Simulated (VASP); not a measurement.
A run of VASP 6.6.1 is set up as follows.

Contents of INCAR:

```
SYSTEM = Al12HC
ALGO = Normal ; EDIFF = 1E-6
ENCUT = 520 ; GGA = PS
GGA_COMPAT = .FALSE. ; ISIF = 2
ISMEAR = -1 ; LASPH = .TRUE.
LCHARG = .TRUE. ; LELF = .TRUE.
LREAL = .FALSE. ; LVHAR = .TRUE.
LWAVE = .FALSE. ; NBANDS = 34
NELM = 120 ; NELMDL = -8
PREC = Accurate ; SIGMA = 0.05
```

File KPOINTS:

```
k-points
0
G
  1 1 1
  0 0 0
```

Contents of POSCAR:

```
Al12HC
1.0
    5.7275650000      0.0000000000      0.0000000000
    2.8637820000      4.9602170000      0.0000000000
    0.0000000000      0.0000000000     16.6765370000
Al C H
12 1 1
Direct
    0.1666666208      0.1666667003      0.0599644878
    0.6666667081      0.1666667003      0.0599644878
    0.1666666712      0.6666665995      0.0599644878
    0.6666667585      0.6666665995      0.0599644878
   -0.1667428819      0.3332434851      0.1963315885
    0.3336226339      0.3325279922      0.1967006699
   -0.1674413495      0.8336064733      0.1967036082
    0.3339639890      0.8339631109      0.1967545780
   -0.0066395576      0.0153229183      0.3382272950
    0.5005158963      0.0004800193      0.3264061957
   -0.0064326683      0.4935394964      0.3380968723
    0.5153664470      0.4933378923      0.3382433055
    0.1674942186      0.6674359206      0.3948371296
    0.1672790773      0.6672931850      0.4610452998
```

Potentials or basis: VASP PAW PBE potentials, release 64 (Al, C, H).

Command:

```bash
$ cat potpaw_PBE.64/Al/POTCAR potpaw_PBE.64/C/POTCAR potpaw_PBE.64/H/POTCAR > POTCAR
$ mpirun -np 1 vasp_gam > vasp.out
```

(1) Predict the band gap on the k mesh.

(2) Predict the largest force.

Answers

(1) zero (an odd number of electrons rules out a gap without spin polarisation).

(2) 1.493 eV/Å.

Caveat: the k points lie up to 1.27 Å⁻¹ apart, too coarse for converged energies and pressures of a metal; there is no dipole correction, which matters where the two faces differ; the PAW data sets were made with another functional, which shifts forces and pressure a little.

Time and hardware: the PBEsol single point behind this (14 atoms in its input) took 88 s on one MPI rank of Intel Xeon 8481C. The host was shared, so the time is rough.
